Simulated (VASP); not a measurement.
Runs of VASP 6.6.1 on SiGe2. The structure is that of space group Fm-3m (No. 225), or close to it. The cells are those of the table. 

```tsv
task	cell	k mesh	cutoff (eV)	smearing	gap on the mesh (eV)	pressure (GPa)	relaxed volume (Å³/atom)
single point	a = 4.398 Å, angles 60.0°, 3 atoms	12 × 12 × 12	520	fermi-dirac 0.15 eV	none	-0.1	-
relaxation of cell and atoms	relaxed from a = 4.399 Å, angles 60.0°, 3 atoms	12 × 12 × 12	600	fermi-dirac 0.15 eV	none	0.0	20.05
relaxation of cell and atoms	relaxed from a = 4.089 Å, angles 60.0°, 3 atoms	6 × 6 × 6	600	gaussian 0.1 eV	none	0.1	20.13
single point	a = 4.394 Å, angles 60.0°, 3 atoms	6 × 6 × 6	520	gaussian 0.1 eV	none	(a)	-
```

Alike in all rows: level PBE; potentials or basis VASP PAW PBE potentials, release 64 (Si, Ge_d); no spin polarisation.

Problem. Fill in the values left out.

Solution. (a) 0.5.

Caveats: the volume moved by over 15 % at a fixed basis, so the end points are rough (at least some runs).

A k mesh can miss the band edges, and the runs leave out spin-orbit coupling on Ge.

A gap of «none» marks levels without a gap at the run's occupations.

Wall time of the runs with 3 atoms in the input: PBE single point (2 runs), 24 to 89 s each; PBE cell relaxation (2 runs), 54 s to 2.6 min each. They ran on one MPI rank of Intel Xeon Platinum 8375C (Ice Lake). Launch command: `mpirun -np 1 vasp_std > vasp.out`. This isn't a like-for-like benchmark. The hosts were shared with other jobs.
